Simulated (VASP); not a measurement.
Write the native input for VASP 6.6.1 that does the following.

```yaml
Task: single point
Functional: PBE
Dispersion: D3(BJ)
Potentials_or_basis: VASP PAW PBE potentials, release 64 (Rb_sv, Re)
Cutoff: 600 eV
k_mesh: 5 × 5 × 5
Occupations: gaussian, width 0.1 eV
Spin: no spin polarisation
Dipole_correction: no
Further_INCAR_settings: ALGO = Normal; EDIFF = 1e-06; NBANDS = 23
```

The structure of RbRe3 lies in POSCAR:

```
RbRe3
1.0
    0.0000000000      3.2196079804      3.2196079804
    3.2196079804      0.0000000000      3.2196079804
    3.2196079804      3.2196079804      0.0000000000
Rb Re
1 3
Direct
    0.0000000000      0.0000000000      0.0000000000
    0.5000000000      0.5000000000      0.5000000000
    0.2500000000      0.2500000000      0.2500000000
    0.7500000000      0.7500000000      0.7500000000
```

These files were run (other wordings do the same):

INCAR

```
PREC     = Accurate       # precision mode
ENCUT    = 600            # plane-wave cutoff, eV
EDIFF    = 1E-6           # SCF threshold, eV
ISMEAR   = 0              # smearing method
SIGMA    = 0.1            # smearing width, eV
LREAL    = F              # projectors in reciprocal space
LASPH    = T              # aspherical terms in the spheres
NELM     = 120            # most SCF steps
ALGO     = Normal         # electronic algorithm
ISIF     = 2              # what is computed and relaxed
LWAVE    = F              # write WAVECAR
LCHARG   = T              # write CHGCAR
GGA      = PE             # functional
IVDW     = 12             # dispersion correction
LELF     = T              # ELF
LVHAR    = T            
NBANDS   = 23             # bands
GGA_COMPAT= F
```

KPOINTS

```
regular mesh
0
Gamma
  5 5 5
```

Potentials or basis: VASP PAW PBE potentials, release 64 (Rb_sv, Re).

Run with:

```sh
$ cat potpaw_PBE.64/Rb_sv/POTCAR potpaw_PBE.64/Re/POTCAR > POTCAR
$ mpirun -np 1 vasp_std > vasp.out
```

It gave:

* Pressure: 0.5 GPa
* Band gap on the k mesh: zero (bands 15 and 16 overlap by 1.20 eV)
* Dispersion energy per atom: -0.564 eV

Caveat: spin-orbit coupling is left out, which moves the levels of the heavy elements.

It took 42 s on 1 thread of Intel Xeon 8259CL (shared host), peak memory 0.21 GiB.
